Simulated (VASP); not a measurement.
A run of VASP 6.6.1:

File POSCAR:

```
SnSe2
1.0
    3.8110000000      0.0000000000      0.0000000000
   -1.9055000000      3.3004228138      0.0000000000
    0.0000000000      0.0000000000      6.1360000000
Sn Se
1 2
Direct
    0.0000000000      0.0000000000      0.0000000000
    0.3333333333      0.6666666667      0.2490000000
    0.6666666667      0.3333333333      0.7510000000
```

The input INCAR.step1:

```
ALGO = Normal
EDIFF = 1E-5
ENCUT = 440
GGA = PE
GGA_COMPAT = False
ISIF = 2
ISMEAR = 0
LASPH = True
LREAL = False
LWAVE = True
NBANDS = 20
NELM = 120
PREC = Accurate
SIGMA = 0.01
```

Contents of INCAR.step2:

```
AEXX = 0.1
ALGO = Normal
EDIFF = 1E-6
ENCUT = 440
GGA_COMPAT = False
ISIF = 2
ISMEAR = 0
ISTART = 1
LASPH = True
LCHARG = True
LELF = True
LHFCALC = True
LMIXTAU = True
LREAL = False
LVHAR = True
LWAVE = False
METAGGA = R2SCAN
NBANDS = 20
NELM = 120
PREC = Accurate
PRECFOCK = Normal
SIGMA = 0.01
```

KPOINTS

```
k-points
0
Gamma
  3 3 2
```

Potentials or basis: VASP PAW PBE potentials, release 64 (Sn_d, Se).

Run with:

```sh
$ cat potpaw_PBE.64/Sn_d/POTCAR potpaw_PBE.64/Se/POTCAR > POTCAR
$ cp INCAR.step1 INCAR
$ mpirun -np 1 vasp_std > vasp.out
$ cp INCAR.step2 INCAR
$ mpirun -np 1 vasp_std > vasp.out
```

Hardware: 1 thread of Intel Xeon 8481C, with other jobs on the host.

**Question.** How long does it take, and how much memory?

**Answer.** Wall time 3.2 min on 1 thread of Intel Xeon 8481C (shared host), peak memory 0.19 GiB. Counts: k points 6.
